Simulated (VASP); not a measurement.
Input of a VASP 6.6.1 run:

INCAR

```
SYSTEM = InSe2
ALGO = Normal ; EDIFF = 1E-6
ENCUT = 500 ; GGA = PS
GGA_COMPAT = .False. ; ISIF = 2
ISMEAR = 0 ; LASPH = .True.
LCHARG = .False. ; LREAL = .False.
LWAVE = .False. ; NBANDS = 34
NELM = 120 ; PREC = Accurate
SIGMA = 0.15
```

Contents of KPOINTS:

```
k-points
0
Gamma
  10 10 4
  0 0 0
```

The input POSCAR:

```
InSe2
1.0
    3.8326248902      0.0000000000      0.0000000000
    0.0000000000      3.8326248902      0.0000000000
    0.0000000000      0.0000000000      9.3391386540
In Se
2 4
Direct
    0.0138133146      0.5000000000      0.7051305665
    0.5138133146      0.0000000000      0.2948694335
    0.0112265953      0.5000000000      0.3669976376
    0.5112265953      0.0000000000      0.6330023624
   -0.0313101343      0.0000000000     -0.0038547452
    0.4686898657      0.5000000000      0.0038547452
```

Potentials or basis: VASP PAW PBE potentials, release 64 (In_d, Se).

Command:

```bash
$ cat potpaw_PBE.64/In_d/POTCAR potpaw_PBE.64/Se/POTCAR > POTCAR
$ mpirun -np 1 vasp_std > vasp.out
```

Q: Estimate the band gap on the k mesh.

A: Zero (bands 25 and 26 overlap by 2.29 eV).

Q: What does it give for the pressure?

A: 0.1 GPa.

Q: Estimate the largest force.

A: 0.026 eV/Å.

Forces on the atoms (eV/Å):
```
In   0.017  0.000 -0.003
In   0.017  0.000  0.003
Se   0.003  0.000 -0.002
Se   0.003  0.000  0.002
Se  -0.020  0.000  0.016
Se  -0.020  0.000 -0.016
```

Caveat: the cell differs from its parent crystal (atoms displaced along several vibrational modes); the PAW data sets were made with another functional, which shifts forces and pressure a little; spin-orbit coupling is left out, which moves the levels of the heavy elements.

Time and hardware: the PBEsol single point behind this (6 atoms in its input) took 6 min of wall time on one MPI rank of virtual AMD Turin. The host was shared, so the time is rough.
